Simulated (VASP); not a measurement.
# Si (Cmmm) in VASP: notebook

The runs below take Si through single point, with PBEsol.

All numbers are computed with VASP 6.6.1; they aren't measurements. Logs are shortened: lines on timing, memory, paths and dates and some standing lists are left out, and cuts for length are marked.

## 1. The cell of the first run

It takes space group Cmmm (No. 65, orthorhombic). Conventional cell: a = 2.566 Å, b = 4.468 Å, c = 2.423 Å, α = 90.00°, β = 90.00°, γ = 90.00°. Within 3.2 Å of Si (site symmetry mmm) lie 8 Si at 2.42 to 2.58 Å.

This isn't the form of Si at room conditions, which is diamond.

## 2. Single point, PBEsol

Input file INCAR:

```
ALGO     = Normal         # electronic algorithm
EDIFF    = 1E-6           # SCF threshold, eV
ENCUT    = 500            # plane-wave cutoff, eV
GGA      = PS             # functional
GGA_COMPAT= F            
ISIF     = 2              # what is computed and relaxed
ISMEAR   = 0              # smearing method
LASPH    = T              # aspherical terms in the spheres
LCHARG   = T              # write CHGCAR
LELF     = T              # ELF
LREAL    = F              # projectors in reciprocal space
LVHAR    = T            
LWAVE    = F              # write WAVECAR
NBANDS   = 11             # bands
NELM     = 120            # most SCF steps
PREC     = Accurate       # precision mode
SIGMA    = 0.03           # smearing width, eV
```

Input file KPOINTS:

```
k-points
0
Gamma
  24 24 24
```

Input file POSCAR:

```
Si
1.0
   -2.4233897887      2.2341581673      1.2832249590
    2.4233897887     -2.2341581673      1.2832249590
    2.4233897887      2.2341581673     -1.2832249590
Si
2
Direct
   -0.0750185430     -0.0750185430      0.0000000000
    0.9250185430      0.4250185430      0.5000000000
```

Potentials or basis: VASP PAW PBE potentials, release 64 (Si).

Run with:

```
$ cat potpaw_PBE.64/Si/POTCAR > POTCAR
$ mpirun -np 1 vasp_std > vasp.out
```

OUTCAR:

```text
EDIFF = 1E-6
   ENCUT = 500
   GGA = PS
   ISIF = 2
   ISMEAR = 0
   LASPH = T
   LREAL = F
   NELM = 120
   PREC = Accurate

 ion  position               nearest neighbor table
   1  0.925  0.925  0.000-   2 2.42   2 2.42   2 2.58   2 2.58   2 2.58   2 2.58
   2  0.925  0.425  0.500-   1 2.42   1 2.42   1 2.58   1 2.58   1 2.58   1 2.58

  LATTYP: Found a body centered orthorhombic cell.
 ALAT       =     2.5664499180
 B/A-ratio  =     1.7410494954
 C/A-ratio  =     1.8885151600

  Lattice vectors:

 A1 = (  -2.4233897887,   2.2341581673,  -1.2832249590)
 A2 = (  -2.4233897887,  -2.2341581673,   1.2832249590)
 A3 = (   2.4233897887,   2.2341581673,   1.2832249590)

Analysis of symmetry for initial positions (statically):
=====================================================================
 Subroutine PRICEL returns:
 Original cell was already a primitive cell.

 Routine SETGRP: Setting up the symmetry group for a
 body centered orthorhombic supercell.

 Subroutine GETGRP returns: Found  8 space group operations
 (whereof  4 operations were pure point group operations)
 out of a pool of  8 trial point group operations.

The static configuration has the point symmetry C_2v.
 The point group associated with its full space group is D_2h.

Analysis of symmetry for dynamics (positions and initial velocities):
=====================================================================
 Subroutine PRICEL returns:
 Original cell was already a primitive cell.

 Routine SETGRP: Setting up the symmetry group for a
 body centered orthorhombic supercell.

 Subroutine GETGRP returns: Found  8 space group operations
 (whereof  4 operations were pure point group operations)
 out of a pool of  8 trial point group operations.

The dynamic configuration has the point symmetry C_2v.
 The point group associated with its full space group is D_2h.

 Subroutine INISYM returns: Found  8 space group operations
 (whereof  4 operations are pure point group operations),
 and found     1 'primitive' translations

----------------------------------------------------------------------------------------

                                     Primitive cell

  volume of cell :      27.7907

  direct lattice vectors                    reciprocal lattice vectors
    -2.423389789  2.234158167  1.283224959     0.000000000  0.223797942  0.389643294
     2.423389789 -2.234158167  1.283224959     0.206322566  0.000000000  0.389643294
     2.423389789  2.234158167 -1.283224959     0.206322566  0.223797942  0.000000000

  length of vectors
     3.537081718  3.537081718  3.537081718     0.449341090  0.440897832  0.304392050

  position of ions in fractional coordinates (direct lattice)
     0.924981457  0.924981457  0.000000000
     0.925018543  0.425018543  0.500000000

  ion indices of the primitive-cell ions
   primitive index   ion index
                 1           1
                 2           2

----------------------------------------------------------------------------------------

 KPOINTS: k-points

Automatic generation of k-mesh.
 Grid dimensions read from file:
 generate k-points for:   24   24   24

 Generating k-lattice:

  Cartesian coordinates                     Fractional coordinates (reciprocal lattice)
     0.000000000  0.009324914  0.016235137     0.041666667 -0.000000000  0.000000000
     0.008596774  0.000000000  0.016235137    -0.000000000  0.041666667  0.000000000
     0.008596774  0.009324914  0.000000000     0.000000000 -0.000000000  0.041666667

  Length of vectors
     0.018722545  0.018370743  0.012683002

  Shift w.r.t. Gamma in fractional coordinates (k-lattice)
     0.000000000  0.000000000  0.000000000

 Subroutine IBZKPT returns following result:
 ===========================================

 Found   1963 irreducible k-points:

 Following reciprocal coordinates:
            Coordinates               Weight
  0.000000  0.000000  0.000000      1.000000
  0.041667  0.000000 -0.000000      4.000000
  0.083333  0.000000  0.000000      4.000000
  0.125000  0.000000 -0.000000      4.000000
  0.166667 -0.000000  0.000000      4.000000
  0.208333  0.000000  0.000000      4.000000
[... 16 lines left out ...]
  0.375000  0.041667 -0.000000      8.000000
  0.416667  0.041667  0.000000      8.000000
 [... further k-points ...]
   k-points           NKPTS =   1963   k-points in BZ     NKDIM =   1963   number of bands    NBANDS=     11
   number of dos      NEDOS =    301   number of ions     NIONS =      2
   total plane-waves  NPLWV =  21952
   dimension x,y,z NGX =    28 NGY =   28 NGZ =   28
   dimension x,y,z NGXF=    56 NGYF=   56 NGZF=   56
   ions per type =               2
   NGX,Y,Z   is equivalent  to a cutoff of  13.16, 13.16, 13.16 a.u.
   NGXF,Y,Z  is equivalent  to a cutoff of  26.32, 26.32, 26.32 a.u.
 SYSTEM =  unknown system
   PREC   = accura    normal or accurate (medium, high low for compatibility)
   ISTART =      0    job   : 0-new  1-cont  2-samecut
   ICHARG =      2    charge: 1-file 2-atom 10-const
   ISPIN  =      1    spin polarized calculation?
   LNONCOLLINEAR =      F non collinear calculations
   LSORBIT =      F    spin-orbit coupling
   LASPH  =      T    aspherical Exc in radial PAW
   ENCUT  =  500.0 eV  36.75 Ry    6.06 a.u.   6.45  6.45  6.45*2*pi/ulx,y,z
   NELM   =    120;   NELMIN=  2; NELMDL= -5     # of ELM steps
   EDIFF  = 0.1E-05   stopping-criterion for ELM
   LREAL  =      F    real-space projection
   EDIFFG = 0.1E-04   stopping-criterion for IOM
   NSW    =      0    number of steps for IOM
   IBRION =     -1    ionic relax: 0-MD 1-quasi-New 2-CG
   NFREE  =      0    steps in history (QN), initial steepest desc. (CG)
   ISIF   =      2    stress and relaxation
   ISYM   =      2    0-nonsym 1-usesym 2-fastsym
   POTIM  = 0.5000    time-step for ionic-motion
   TEBEG  =    0.0;   TEEND  =   0.0 temperature during run
   PSTRESS=    0.0 pullay stress
   NELECT =       8.0000    total number of electrons
   NUPDOWN=      -1.0000    fix difference up-down
   EMIN   =  10.00;   EMAX   =-10.00  energy-range for DOS
   EFERMI =   0.00;   METHOD = LEGACY
   ISMEAR =     0;   SIGMA  =   0.03  broadening in eV -4-tet -1-fermi 0-gaus
   EFERMI_NEDOS =   21; number of points for ismear=-14 and -15
   IALGO  =     38    algorithm
   IMIX   =      4    mixing-type and parameters
     AMIX     =   0.40;   BMIX     =  1.00
     AMIX_MAG =   1.60;   BMIX_MAG =  1.00
  volume/ion in A,a.u.               =      13.90        93.77
  Fermi-wavevector in a.u.,A,eV,Ry     =   1.080948  2.042696 15.897710  1.168449
  Thomas-Fermi vector in A             =   2.216952
   LORBIT       =      0    0 simple, 1 ext, 2 COOP (PROOUT), +10 PAW based schemes
   GGA     = PS    functional components
   LHFCALC =     F    Hartree Fock is set to
   AEXX    =    0.0000 exact exchange contribution
   IVDW    =     0    specifies the selected vdW correction
   LEPSILON=     F    determine dielectric tensor
   LRPA    =     F    only Hartree local field effects (RPA)
 non-spin polarized calculation
 Gauss-broadening in eV      SIGMA  =   0.03
  energy-cutoff  :      500.00
  volume of cell :       27.79
 maximum number of plane-waves:       722
 NGX is ok and might be reduce to    28

 number of electron       8.0000001 magnetization

 Free energy of the ion-electron system (eV)
  ---------------------------------------------------
  ext. energy  EPLUGINS =         0.00000000
  ---------------------------------------------------
  free energy    TOTEN  =       -11.05695553 eV

  energy without entropy =      -11.05659271  energy(sigma->0) =      -11.05677412

 E-fermi :  10.3793     XC(G=0): -11.3508

 val. band max:       10.3789744865   @ k =  -0.2083   0.4167   0.0833
 cond. band min:      10.3822048291   @ k =   0.3750   0.2083   0.0000
 fundamental gap:      0.0032303426
 Fermi energy:        10.3792870585

 k-point     1 :       0.0000    0.0000    0.0000
  band No.  band energies     occupation
      1      -4.2744      2.00000
      2       7.2708      2.00000
      3       8.1197      2.00000
      4       8.6054      2.00000
      5      11.5149      0.00000
      6      17.9179      0.00000
      7      18.7171      0.00000
      8      19.8201      0.00000
      9      21.2745      0.00000
     10      21.3983      0.00000
     11      22.7623      0.00000

 k-point     2 :       0.0417    0.0000   -0.0000
  band No.  band energies     occupation
      1      -4.2236      2.00000
      2       7.1079      2.00000
      3       8.0660      2.00000
      4       8.8578      2.00000
      5      11.6585      0.00000
      6      17.7695      0.00000
      7      18.7597      0.00000
      8      19.2710      0.00000
      9      20.8016      0.00000
     10      20.8371      0.00000
     11      22.4322      0.00000

 k-point     3 :       0.0833    0.0000    0.0000
  band No.  band energies     occupation
      1      -4.0713      2.00000
      2       6.8051      2.00000
      3       7.9337      2.00000
      4       9.4272      2.00000
      5      12.0584      0.00000
      6      17.2173      0.00000
      7      18.1553      0.00000
      8      18.8872      0.00000
      9      19.8920      0.00000
     10      20.0014      0.00000
     11      21.1550      0.00000

 k-point     4 :       0.1250    0.0000   -0.0000
  band No.  band energies     occupation
      1      -3.8177      2.00000
      2       6.5243      2.00000
      3       7.7784      2.00000
      4      10.1463      2.00000
      5      12.6499      0.00000
      6      16.1149      0.00000
      7      16.9303      0.00000
      8      19.0995      0.00000
      9      19.1614      0.00000
     10      19.2441      0.00000
     11      19.8084      0.00000

 k-point     5 :       0.1667   -0.0000    0.0000
  band No.  band energies     occupation
      1      -3.4633      2.00000
      2       6.3121      2.00000
      3       7.6446      2.00000
      4      10.9520      0.00000
      5      13.3635      0.00000
      6      14.6369      0.00000
      7      15.7396      0.00000
      8      18.4745      0.00000
      9      18.5456      0.00000
     10      18.7560      0.00000
     11      19.3964      0.00000
[... 211 lines left out ...]
 k-point    21 :       0.2917    0.0417    0.0000
  band No.  band energies     occupation
      1      -1.2281      2.00000
      2       6.5815      2.00000
      3       8.0750      2.00000
      4       8.6736      2.00000
      5      10.8174      0.00000
      6      13.3542      0.00000
      7      14.9388      0.00000
      8      16.1349      0.00000
      9      17.8252      0.00000
     10      17.8561      0.00000
     11      21.1376      0.00000

 k-point    22 :       0.3333    0.0417   -0.0000
  band No.  band energies     occupation
      1      -0.4070      2.00000
      2       6.7716      2.00000
      3       7.1957      2.00000
      4       8.1443      2.00000
      5      10.0442      2.00000
      6      12.6684      0.00000
      7      15.8114      0.00000
      8      16.0760      0.00000
      9      17.6292      0.00000
     10      19.0465      0.00000
     11      21.7931      0.00000

 k-point    23 :       0.3750    0.0417   -0.0000
  band No.  band energies     occupation
      1       0.5072      2.00000
      2       5.7956      2.00000
      3       7.0215      2.00000
      4       8.1538      2.00000
      5       9.4168      2.00000
      6      12.0905      0.00000
      7      15.5710      0.00000
      8      17.3057      0.00000
      9      17.4539      0.00000
     10      20.3846      0.00000
     11      22.5219      0.00000

 k-point    24 :       0.4167    0.0417    0.0000
  band No.  band energies     occupation
      1       1.5080      2.00000
      2       4.4843      2.00000
      3       7.2545      2.00000
      4       8.0136      2.00000
      5       9.0696      2.00000
      6      11.7268      0.00000
      7      15.4151      0.00000
      8      17.3404      0.00000
      9      18.5166      0.00000
     10      21.7401      0.00000
     11      23.2765      0.00000

 [... further k-points ...]

------------------------ aborting loop because EDIFF is reached ----------------------------------------

  FORCE on cell =-STRESS in cart. coord.  units (eV):
  Direction    XX          YY          ZZ          XY          YZ          ZX
  --------------------------------------------------------------------------------------
  -------------------------------------------------------------------------------------
  Total        1.4300967      1.4159141      1.4154367      0.0000000      0.0000000      0.0000000
  in kB       82.4472200     81.6295712     81.6020473      0.0000000      0.0000000      0.0000000
  external PRESSURE =      81.8929462 kB  Pullay stress =       0.0000000 kB

 VOLUME and BASIS-vectors are now :
 -----------------------------------------------------------------------------
  energy-cutoff  :      500.00
  volume of cell :       27.79
      direct lattice vectors                 reciprocal lattice vectors
    -2.423389789  2.234158167  1.283224959     0.000000000  0.223797942  0.389643294
     2.423389789 -2.234158167  1.283224959     0.206322566  0.000000000  0.389643294
     2.423389789  2.234158167 -1.283224959     0.206322566  0.223797942  0.000000000

 POSITION                                       TOTAL-FORCE (eV/Angst)
 -----------------------------------------------------------------------------------
      0.00000      0.00000      2.37392         0.000000      0.000000      0.000005
      0.00000      2.23416      1.09079        -0.000000     -0.000000     -0.000005
 -----------------------------------------------------------------------------------
    total drift:                               -0.000000     -0.000000     -0.000000

  FREE ENERGIE OF THE ION-ELECTRON SYSTEM (eV)
  ---------------------------------------------------
  free  energy   TOTEN  =       -11.0569555329 eV

  energy  without entropy=      -11.0565927112  energy(sigma->0) =      -11.05677412
```

Run time: 14 min. Hardware: 1 thread of Oxide Virtual Turin-like, shared host; peak memory 0.48 GiB.

What came out:

```yaml
Free_energy: -11.0570 eV
Pressure: 8.2 GPa
Band_gap_on_the_k_mesh: zero (bands 4 and 5 overlap by 8.30 eV)
```

Levels at points of the mesh, in eV from the Fermi level:
```
           k point  band 1  band 2  band 3  band 4  band 5  band 6  band 7  band 8
(0.00, 0.00, 0.00)  -14.65   -3.11   -2.26   -1.77    1.14    7.54    8.34    9.44
(0.50, 0.00, 0.00)   -7.75   -7.19   -3.09   -2.20   -1.68    1.16    5.34    6.52
(0.00, 0.50, 0.00)   -7.78   -7.78   -1.40   -1.40   -0.66   -0.66    4.66    4.66
(0.50, 0.50, 0.00)  -11.35  -11.35   -0.03   -0.03    3.09    3.09    8.30    8.30
(0.50, 0.50, 0.50)   -9.47   -7.83   -7.64   -7.22    5.51    6.62   13.54   14.80
```

Caveat: the cell stands under pressure; the PAW data sets were made with another functional, which shifts forces and pressure a little.

[end of part 1 of 2]
